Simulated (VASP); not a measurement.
Here is a VASP 6.6.1 calculation.

Contents of INCAR:

```
SYSTEM = H
PREC = Accurate
ENCUT = 520
EDIFF = 1E-7
ISMEAR = 0
SIGMA = 0.05
LREAL = .FALSE.
LASPH = .TRUE.
NELM = 150
ALGO = Normal
ISIF = 2
LWAVE = .FALSE.
LCHARG = .FALSE.
ISPIN = 2
MAGMOM = 1.05 1.05
LORBIT = 11
GGA = PE
NBANDS = 12
```

The input KPOINTS:

```
regular mesh
0
G
  6 6 6
  0 0 0
```

File POSCAR:

```
H
1.0
    5.8315000000      0.0000000000      0.0000000000
   -2.9157500000      5.0502271422      0.0000000000
    0.0000000000      0.0000000000      4.2805878382
H
2
Direct
    0.3333333333      0.6666666667      0.2500000000
    0.6666666667      0.3333333333      0.7500000000
```

Potentials or basis: VASP PAW PBE potentials, release 64 (H).

The run is started by

```sh
$ cat potpaw_PBE.64/H/POTCAR > POTCAR
$ mpirun -np 1 vasp_std > vasp.out
```

Task: Predict the band gap on the k mesh.

Result: 6.80 eV (least direct gap 7.16 eV).

Task: Predict the pressure.

Result: 0.0 GPa.

Caveat: the nearest neighbours stand farther apart than a usual bond. A k mesh can miss the band edges.

The PBE single point behind this (2 atoms in its input) took 89 s of wall time on one MPI rank of AMD EPYC 9755. The host was shared with other jobs, which can slow a run.
